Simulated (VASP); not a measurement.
InH2F3, 6 atoms in the cell. The structure is hexagonal, space group P6/mmm (No. 191). The conventional cell has a = 5.070 Å, b = 5.070 Å, c = 2.587 Å, α = 90.00°, β = 90.00°, γ = 120.00°. In (site symmetry 6/mmm) has 2 In at 2.59 Å and 12 F at 2.85 Å and 6 H at 2.93 Å within 3.4 Å. Within 2.6 Å of H (site symmetry -6m2) lie 6 F at 1.95 Å and 2 H at 2.59 Å. F (site symmetry mmm) has 4 H at 1.95 Å and 6 F at 2.54 to 2.59 Å within 2.6 Å. The cell was built from a structure type or drawn by symmetry, and may not be a known phase.

- Program: VASP 6.6.1
- Task: single point
- Functional: PBE
- Potentials or basis: VASP PAW PBE potentials, release 64 (In_d, H, F)
- Cutoff: 600 eV
- k mesh: 3 × 3 × 4
- Occupations: gaussian, width 0.15 eV
- Spin: no spin polarisation
- Dipole correction: no
- Further INCAR settings: ALGO = Normal; EDIFF = 1e-06; NBANDS = 27

Potentials or basis: VASP PAW PBE potentials, release 64 (In_d, H, F).

Run with:

```sh
$ cat potpaw_PBE.64/In_d/POTCAR potpaw_PBE.64/H/POTCAR potpaw_PBE.64/F/POTCAR > POTCAR
$ mpirun -np 1 vasp_std > vasp.out
```

Hardware: 1 thread of Intel(R) Xeon(R) Platinum 8259CL CPU @ 2.50GHz (Skylake/Cascade Lake), on a shared host.

**Question.** Estimate the wall time of this run.

**Answer.** Wall time 31 s on 1 thread of Intel(R) Xeon(R) Platinum 8259CL CPU @ 2.50GHz (Skylake/Cascade Lake), with other jobs on the host, peak memory 0.2 GiB. Counts: scf iterations 14, k points 9.
